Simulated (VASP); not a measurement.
Input of a VASP 6.6.1 run:

Contents of INCAR:

```
PREC     = Accurate       # precision mode
ENCUT    = 600            # plane-wave cutoff, eV
EDIFF    = 1E-6           # SCF threshold, eV
ISMEAR   = 0              # smearing method
SIGMA    = 0.1            # smearing width, eV
LREAL    = False          # projectors in reciprocal space
LASPH    = True           # aspherical terms in the spheres
NELM     = 80             # most SCF steps
ALGO     = Normal         # electronic algorithm
ISIF     = 3              # what is computed and relaxed
LWAVE    = False          # write WAVECAR
LCHARG   = False          # write CHGCAR
GGA      = PE             # functional
IBRION   = 2              # ionic algorithm
NSW      = 90             # ionic steps
EDIFFG   = -0.04          # ionic threshold
```

Contents of KPOINTS:

```
Automatic mesh
0
Gamma
  4 4 4
```

The input POSCAR:

```
Ta2SiI2
1.0
    4.8322353000      0.0000000000      0.0000000000
    0.0000000000      4.8322353000      0.0000000000
    0.0000000000      0.0000000000      6.5547849100
Ta Si I
2 1 2
Direct
    0.0000000000      0.5000000000      0.5000000000
    0.5000000000      0.0000000000      0.5000000000
    0.0000000000      0.0000000000      0.0000000000
    0.5000000000      0.5000000000      0.2399999900
    0.5000000000      0.5000000000      0.7600000100
```

Potentials or basis: VASP PAW PBE potentials, release 64 (Ta_pv, Si, I).

Run with:

```bash
$ cat potpaw_PBE.64/Ta_pv/POTCAR potpaw_PBE.64/Si/POTCAR potpaw_PBE.64/I/POTCAR > POTCAR
$ mpirun -np 1 vasp_std > vasp.out
```

(1) Predict the relaxed cell.

(2) Estimate the relaxed volume.

(3) Predict the space group after relaxing (to 0.1 Å).

(4) Predict the band gap on the k mesh.

Answers

(1) a = 3.842 Å, b = 3.842 Å, c = 8.742 Å, α = 90.00°, β = 90.00°, γ = 90.00°.

(2) 25.80 Å³/atom.

(3) P4/mmm (No. 123).

(4) zero (bands 20 and 21 overlap by 0.73 eV).

Caveat: the volume moved by over 15 % at a fixed basis, so the end points are rough; spin-orbit coupling is left out, which moves the levels of the heavy elements.

Cost: the PBE cell relaxation behind this (5 atoms in its input) needed 29 min of wall time on one MPI rank of virtual AMD Turin. The host was shared with other jobs, which can slow a run.
